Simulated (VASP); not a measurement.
# CsGa2 (Fd-3m) in VASP: notebook

CsGa2 is run at these levels: PBE; tasks: single point.

All numbers are computed with VASP 6.6.1; they aren't measurements. Logs are shortened: lines on timing, memory, paths and dates and some standing lists are left out, and cuts for length are marked.

## 1. The cell of the first run

The structure is cubic, space group Fd-3m (No. 227). Conventional cell: a = 8.665 Å, b = 8.665 Å, c = 8.665 Å, α = 90.00°, β = 90.00°, γ = 90.00°. Within 4.7 Å of Cs (site symmetry -43m) lie 12 Ga at 3.59 Å and 4 Cs at 3.75 Å. Ga (site symmetry -3m) has 6 Ga at 3.06 Å and 6 Cs at 3.59 Å within 4.0 Å.

## 2. Single point, PBE

Contents of INCAR:

```
ALGO = Normal ; EDIFF = 1E-7
ENCUT = 520 ; GGA = PE
ISIF = 2 ; ISMEAR = 0
LASPH = True ; LCHARG = False
LREAL = False ; LWAVE = False
NBANDS = 44 ; NELM = 80
PREC = Accurate ; SIGMA = 0.1
```

Contents of KPOINTS:

```
k-points
0
Gamma
  4 4 4
```

Contents of POSCAR:

```
CsGa2
1.0
    0.0000000000      4.3322632069      4.3322632069
    4.3322632069      0.0000000000      4.3322632069
    4.3322632069      4.3322632069      0.0000000000
Cs Ga
2 4
Direct
    0.0000000000      0.0000000000      0.0000000000
    0.2500000000      0.2500000000      0.2500000000
    0.6250000000      0.6250000000      0.6250000000
    0.1250000000      0.6250000000      0.6250000000
    0.6250000000      0.6250000000      0.1250000000
    0.6250000000      0.1250000000      0.6250000000
```

Potentials or basis: VASP PAW PBE potentials, release 64 (Cs_sv, Ga_d).

On the command line:

```
> cat potpaw_PBE.64/Cs_sv/POTCAR potpaw_PBE.64/Ga_d/POTCAR > POTCAR
> mpirun -np 1 vasp_std > vasp.out
```

OUTCAR:

```text
EDIFF = 1E-7
   ENCUT = 520
   GGA = PE
   ISIF = 2
   ISMEAR = 0
   LASPH = True
   LREAL = False
   NELM = 80
   PREC = Accurate

 ion  position               nearest neighbor table
   1  0.000  0.000  0.000-
   2  0.250  0.250  0.250-
   3  0.625  0.625  0.625-
   4  0.125  0.625  0.625-
   5  0.625  0.625  0.125-
   6  0.625  0.125  0.625-

  LATTYP: Found a face centered cubic cell.
 ALAT       =     8.6645264138

  Lattice vectors:

 A1 = (   0.0000000000,   4.3322632069,   4.3322632069)
 A2 = (   4.3322632069,   0.0000000000,   4.3322632069)
 A3 = (   4.3322632069,   4.3322632069,   0.0000000000)

Analysis of symmetry for initial positions (statically):
=====================================================================
 Subroutine PRICEL returns:
 Original cell was already a primitive cell.

 Routine SETGRP: Setting up the symmetry group for a
 face centered cubic supercell.

 Subroutine GETGRP returns: Found 48 space group operations
 (whereof 24 operations were pure point group operations)
 out of a pool of 48 trial point group operations.

The static configuration has the point symmetry T_d .
 The point group associated with its full space group is O_h .

Analysis of symmetry for dynamics (positions and initial velocities):
=====================================================================
 Subroutine PRICEL returns:
 Original cell was already a primitive cell.

 Routine SETGRP: Setting up the symmetry group for a
 face centered cubic supercell.

 Subroutine GETGRP returns: Found 48 space group operations
 (whereof 24 operations were pure point group operations)
 out of a pool of 48 trial point group operations.

The dynamic configuration has the point symmetry T_d .
 The point group associated with its full space group is O_h .

 Subroutine INISYM returns: Found 48 space group operations
 (whereof 24 operations are pure point group operations),
 and found     1 'primitive' translations

----------------------------------------------------------------------------------------

                                     Primitive cell

  volume of cell :     162.6202

  direct lattice vectors                    reciprocal lattice vectors
     0.000000000  4.332263207  4.332263207    -0.115413117  0.115413117  0.115413117
     4.332263207  0.000000000  4.332263207     0.115413117 -0.115413117  0.115413117
     4.332263207  4.332263207  0.000000000     0.115413117  0.115413117 -0.115413117

  length of vectors
     6.126745383  6.126745383  6.126745383     0.199901382  0.199901382  0.199901382

  position of ions in fractional coordinates (direct lattice)
     0.000000000  0.000000000  0.000000000
     0.250000000  0.250000000  0.250000000
     0.625000000  0.625000000  0.625000000
     0.125000000  0.625000000  0.625000000
     0.625000000  0.625000000  0.125000000
     0.625000000  0.125000000  0.625000000

  ion indices of the primitive-cell ions
   primitive index   ion index
                 1           1
                 2           2
                 3           3
                 4           4
                 5           5
                 6           6

----------------------------------------------------------------------------------------

 KPOINTS: k-points

Automatic generation of k-mesh.
 Grid dimensions read from file:
 generate k-points for:    4    4    4

 Generating k-lattice:

  Cartesian coordinates                     Fractional coordinates (reciprocal lattice)
    -0.028853279  0.028853279  0.028853279     0.250000000  0.000000000  0.000000000
     0.028853279 -0.028853279  0.028853279     0.000000000  0.250000000  0.000000000
     0.028853279  0.028853279 -0.028853279     0.000000000  0.000000000  0.250000000

  Length of vectors
     0.049975346  0.049975346  0.049975346

  Shift w.r.t. Gamma in fractional coordinates (k-lattice)
     0.000000000  0.000000000  0.000000000

 Subroutine IBZKPT returns following result:
 ===========================================

 Found      8 irreducible k-points:

 Following reciprocal coordinates:
            Coordinates               Weight
  0.000000  0.000000  0.000000      1.000000
  0.250000  0.000000  0.000000      8.000000
  0.500000  0.000000  0.000000      4.000000
  0.250000  0.250000  0.000000      6.000000
  0.500000  0.250000  0.000000     24.000000
 -0.250000  0.250000  0.000000     12.000000
  0.500000  0.500000  0.000000      3.000000
 -0.250000  0.500000  0.250000      6.000000
   k-points           NKPTS =      8   k-points in BZ     NKDIM =      8   number of bands    NBANDS=     44
   number of dos      NEDOS =    301   number of ions     NIONS =      6
   total plane-waves  NPLWV = 110592
   dimension x,y,z NGX =    48 NGY =   48 NGZ =   48
   dimension x,y,z NGXF=    96 NGYF=   96 NGZF=   96
   ions per type =               2   4
   NGX,Y,Z   is equivalent  to a cutoff of  13.02, 13.02, 13.02 a.u.
   NGXF,Y,Z  is equivalent  to a cutoff of  26.05, 26.05, 26.05 a.u.
 SYSTEM =  unknown system
   PREC   = accura    normal or accurate (medium, high low for compatibility)
   ISTART =      0    job   : 0-new  1-cont  2-samecut
   ICHARG =      2    charge: 1-file 2-atom 10-const
   ISPIN  =      1    spin polarized calculation?
   LNONCOLLINEAR =      F non collinear calculations
   LSORBIT =      F    spin-orbit coupling
   LASPH  =      T    aspherical Exc in radial PAW
   ENCUT  =  520.0 eV  38.22 Ry    6.18 a.u.  11.39 11.39 11.39*2*pi/ulx,y,z
   NELM   =     80;   NELMIN=  2; NELMDL= -5     # of ELM steps
   EDIFF  = 0.1E-06   stopping-criterion for ELM
   LREAL  =      F    real-space projection
   EDIFFG = 0.1E-05   stopping-criterion for IOM
   NSW    =      0    number of steps for IOM
   IBRION =     -1    ionic relax: 0-MD 1-quasi-New 2-CG
   NFREE  =      0    steps in history (QN), initial steepest desc. (CG)
   ISIF   =      2    stress and relaxation
   ISYM   =      2    0-nonsym 1-usesym 2-fastsym
   POTIM  = 0.5000    time-step for ionic-motion
   TEBEG  =    0.0;   TEEND  =   0.0 temperature during run
   PSTRESS=    0.0 pullay stress
   NELECT =      70.0000    total number of electrons
   NUPDOWN=      -1.0000    fix difference up-down
   EMIN   =  10.00;   EMAX   =-10.00  energy-range for DOS
   EFERMI =   0.00;   METHOD = LEGACY
   ISMEAR =     0;   SIGMA  =   0.10  broadening in eV -4-tet -1-fermi 0-gaus
   EFERMI_NEDOS =   21; number of points for ismear=-14 and -15
   IALGO  =     38    algorithm
   IMIX   =      4    mixing-type and parameters
     AMIX     =   0.40;   BMIX     =  1.00
     AMIX_MAG =   1.60;   BMIX_MAG =  1.00
  volume/ion in A,a.u.               =      27.10       182.90
  Fermi-wavevector in a.u.,A,eV,Ry     =   1.236088  2.335867 20.788521  1.527913
  Thomas-Fermi vector in A             =   2.370711
   LORBIT       =      0    0 simple, 1 ext, 2 COOP (PROOUT), +10 PAW based schemes
   GGA     = PE    functional components
   LHFCALC =     F    Hartree Fock is set to
   AEXX    =    0.0000 exact exchange contribution
   IVDW    =     0    specifies the selected vdW correction
   LEPSILON=     F    determine dielectric tensor
   LRPA    =     F    only Hartree local field effects (RPA)
 non-spin polarized calculation
 Gauss-broadening in eV      SIGMA  =   0.10
  energy-cutoff  :      520.00
  volume of cell :      162.62
 maximum number of plane-waves:      4398
 NGX is ok and might be reduce to    48

 number of electron      69.9999960 magnetization

 Free energy of the ion-electron system (eV)
  ---------------------------------------------------
  ext. energy  EPLUGINS =         0.00000000
  ---------------------------------------------------
  free energy    TOTEN  =       -12.23912717 eV

  energy without entropy =      -12.19877478  energy(sigma->0) =      -12.21895098

 E-fermi :   3.8955     XC(G=0):  -9.7896

 val. band max:        3.7805154308   @ k =  -0.2500   0.2500   0.0000
 cond. band min:       3.9448999804   @ k =   0.2500   0.2500   0.0000
 fundamental gap:      0.1643845495
 Fermi energy:         3.8955403939

 k-point     1 :       0.0000    0.0000    0.0000
  band No.  band energies     occupation
      1     -18.3494      2.00000
      2     -17.9583      2.00000
      3     -10.8002      2.00000
      4     -10.7693      2.00000
      5     -10.7693      2.00000
      6     -10.7616      2.00000
[... 36 lines left out ...]
     43      10.2209      0.00000
     44      10.2209      0.00000

 k-point     2 :       0.2500    0.0000    0.0000
  band No.  band energies     occupation
      1     -18.3086      2.00000
      2     -18.0006      2.00000
      3     -10.7832      2.00000
      4     -10.7626      2.00000
      5     -10.7626      2.00000
      6     -10.7518      2.00000
[... 36 lines left out ...]
     43       9.4866      0.00000
     44       9.4866      0.00000

 k-point     3 :       0.5000    0.0000    0.0000
  band No.  band energies     occupation
      1     -18.2519      2.00000
      2     -18.0587      2.00000
      3     -10.7715      2.00000
      4     -10.7589      2.00000
      5     -10.7589      2.00000
      6     -10.7306      2.00000
[... 36 lines left out ...]
     43       8.8052      0.00000
     44       8.8052      0.00000

 k-point     4 :       0.2500    0.2500    0.0000
  band No.  band energies     occupation
      1     -18.2925      2.00000
      2     -18.0171      2.00000
      3     -10.7749      2.00000
      4     -10.7611      2.00000
      5     -10.7515      2.00000
      6     -10.7426      2.00000
[... 36 lines left out ...]
     43       8.9413      0.00000
     44       9.0213      0.00000

 k-point     5 :       0.5000    0.2500    0.0000
  band No.  band energies     occupation
      1     -18.2239      2.00000
      2     -18.0870      2.00000
      3     -10.7596      2.00000
      4     -10.7487      2.00000
      5     -10.7341      2.00000
      6     -10.7336      2.00000
[... 36 lines left out ...]
     43       8.1230      0.00000
     44       8.5284      0.00000

 k-point     6 :      -0.2500    0.2500    0.0000
  band No.  band energies     occupation
      1     -18.2523      2.00000
      2     -18.0583      2.00000
      3     -10.7641      2.00000
      4     -10.7494      2.00000
      5     -10.7455      2.00000
      6     -10.7429      2.00000
[... 36 lines left out ...]
     43       8.8190      0.00000
     44       8.8667      0.00000

 k-point     7 :       0.5000    0.5000    0.0000
  band No.  band energies     occupation
      1     -18.1557      2.00000
      2     -18.1557      2.00000
      3     -10.7555      2.00000
      4     -10.7555      2.00000
      5     -10.7226      2.00000
      6     -10.7226      2.00000
[... 36 lines left out ...]
     43       8.3381      0.00000
     44       8.3381      0.00000

 k-point     8 :      -0.2500    0.5000    0.2500
  band No.  band energies     occupation
      1     -18.1557      2.00000
      2     -18.1557      2.00000
      3     -10.7436      2.00000
      4     -10.7436      2.00000
      5     -10.7225      2.00000
      6     -10.7225      2.00000
[... 36 lines left out ...]
     43       8.5526      0.00000
     44       8.5527      0.00000

------------------------ aborting loop because EDIFF is reached ----------------------------------------

  FORCE on cell =-STRESS in cart. coord.  units (eV):
  Direction    XX          YY          ZZ          XY          YZ          ZX
  --------------------------------------------------------------------------------------
  -------------------------------------------------------------------------------------
  Total        2.9036840      2.9036840      2.9036840      0.0000000     -0.0000000      0.0000000
  in kB       28.6078645     28.6078645     28.6078645      0.0000000     -0.0000000      0.0000000
  external PRESSURE =      28.6078645 kB  Pullay stress =       0.0000000 kB

 VOLUME and BASIS-vectors are now :
 -----------------------------------------------------------------------------
  energy-cutoff  :      520.00
  volume of cell :      162.62
      direct lattice vectors                 reciprocal lattice vectors
     0.000000000  4.332263207  4.332263207    -0.115413117  0.115413117  0.115413117
     4.332263207  0.000000000  4.332263207     0.115413117 -0.115413117  0.115413117
     4.332263207  4.332263207  0.000000000     0.115413117  0.115413117 -0.115413117

 POSITION                                       TOTAL-FORCE (eV/Angst)
 -----------------------------------------------------------------------------------
      0.00000      0.00000      0.00000         0.000000      0.000000      0.000000
      2.16613      2.16613      2.16613        -0.000000     -0.000000     -0.000000
      5.41533      5.41533      5.41533        -0.000000     -0.000000     -0.000000
      5.41533      3.24920      3.24920        -0.000000     -0.000000     -0.000000
      3.24920      3.24920      5.41533        -0.000000     -0.000000     -0.000000
      3.24920      5.41533      3.24920        -0.000000     -0.000000     -0.000000
 -----------------------------------------------------------------------------------
    total drift:                                0.000000      0.000000      0.000000

  FREE ENERGIE OF THE ION-ELECTRON SYSTEM (eV)
  ---------------------------------------------------
  free  energy   TOTEN  =       -12.2391271743 eV

  energy  without entropy=      -12.1987747764  energy(sigma->0) =      -12.21895098
```

It took 92 s on 1 thread of Oxide Virtual Turin-like, shared host; peak memory 0.29 GiB.

What came out:

```
Free energy            : -12.2391 eV
Pressure               : 2.9 GPa
Band gap on the k mesh : zero (bands 35 and 36 overlap by 1.80 eV)
```

Caveat: spin-orbit coupling is left out, which moves the levels of the heavy elements.

[end of part 1 of 2]

The gap in the log of VASP goes by the Fermi energy; the results here count the filled bands.